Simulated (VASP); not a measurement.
# Sr4Ti4H3NO12: single point with LDA

The system is Sr4Ti4H3NO12, a slab with vacuum.

```xyz
24
Lattice="5.5140 0.0000 0.0000 0.0000 7.7980 0.0000 0.0000 0.0000 17.1355" Properties=species:S:1:pos:R:3 pbc="T T T"
Sr    2.7570    1.9495    1.0000
Sr   -0.5905    1.9374    4.4734
Sr    2.7570    5.8485    1.0000
Sr   -0.5983    5.8518    4.2434
Ti    0.0000    0.0000    1.0000
Ti    2.4020    0.0029    3.6769
Ti    0.0000    3.8990    1.0000
Ti    2.4004    3.8958    3.6784
O     1.6657    0.0043    1.5328
O     4.1556   -0.0198    2.0516
O     0.0000    1.9495    1.0000
O     3.5499   -0.0468    4.9762
O     0.7930    0.0004    4.3222
O     2.6424    1.9500    3.2570
O     1.6663    3.8947    1.5330
O     4.1555    3.9186    2.0499
O     0.0000    5.8485    1.0000
O     3.5536    3.9448    4.9762
O     0.7912    3.8972    4.3282
O     2.5764    5.8478    3.2257
N    -0.4129    2.1349    7.0964
H    -1.4392    2.0381    7.0536
H    -0.0722    1.5759    7.8744
H    -0.2000    3.1185    7.2518
```

```yaml
Program: VASP 6.6.1
Task: single point
Functional: LDA
Potentials_or_basis: VASP PAW LDA potentials, release 64 (Sr_sv, Ti_sv, O, N, H)
Cutoff: 520 eV
k_mesh: 2 × 2 × 1
Occupations: gaussian, width 0.05 eV
Spin: no spin polarisation
Dipole_correction: no
Further_INCAR_settings: LREAL = Auto; ALGO = Normal; EDIFF = 1e-07; NBANDS = 102
```

- Largest force: 3.040 eV/Å
- Band gap on the k mesh: 0.16 eV (least direct gap 0.27 eV)

Forces on the atoms (eV/Å):
```
Sr   0.610  0.002  1.178
Sr   0.067 -0.005 -0.030
Sr   0.496 -0.001  0.931
Sr   0.013 -0.012  0.058
Ti  -0.229  0.048  1.393
Ti   0.072  0.013 -0.207
Ti  -0.222 -0.049  1.379
Ti   0.082 -0.023 -0.166
O    0.095 -0.005  0.088
O   -0.146  0.014  0.213
O   -0.351 -0.003 -3.020
O    0.104  0.054  0.218
O   -0.114 -0.048  0.089
O   -0.055  0.003  0.065
O    0.083  0.004  0.104
O   -0.153 -0.012  0.219
O   -0.191  0.003 -2.998
O    0.115 -0.076  0.268
O   -0.098  0.021  0.130
O    0.031 -0.011  0.136
N   -0.535 -0.072 -0.215
H    0.137  0.073  0.130
H    0.148 -0.143  0.036
H    0.042  0.225  0.004
```

Levels at points of the mesh, in eV from the valence-band top:
```csv
k point,band 81,band 82,band 83,band 84,band 85,band 86,band 87,band 88
"(0.00, 0.00, 0.00)",-0.40,-0.16,-0.14,-0.11,0.16,0.76,1.54,2.21
"(0.50, 0.00, 0.00)",-0.29,-0.12,-0.11,-0.07,0.90,1.10,1.33,1.62
"(0.00, 0.50, 0.00)",-0.48,-0.43,-0.02,0.00,0.46,0.46,2.10,2.10
"(0.50, 0.50, 0.00)",-0.38,-0.33,-0.09,-0.04,0.86,0.86,1.76,1.77
```

Wall time 17 min on 1 thread of Intel(R) Xeon(R) Platinum 8488C (Sapphire Rapids), with other jobs on the host, peak memory 0.67 GiB.

Caveat: the k points lie up to 0.57 Å⁻¹ apart; there is no dipole correction, which matters where the two faces differ.
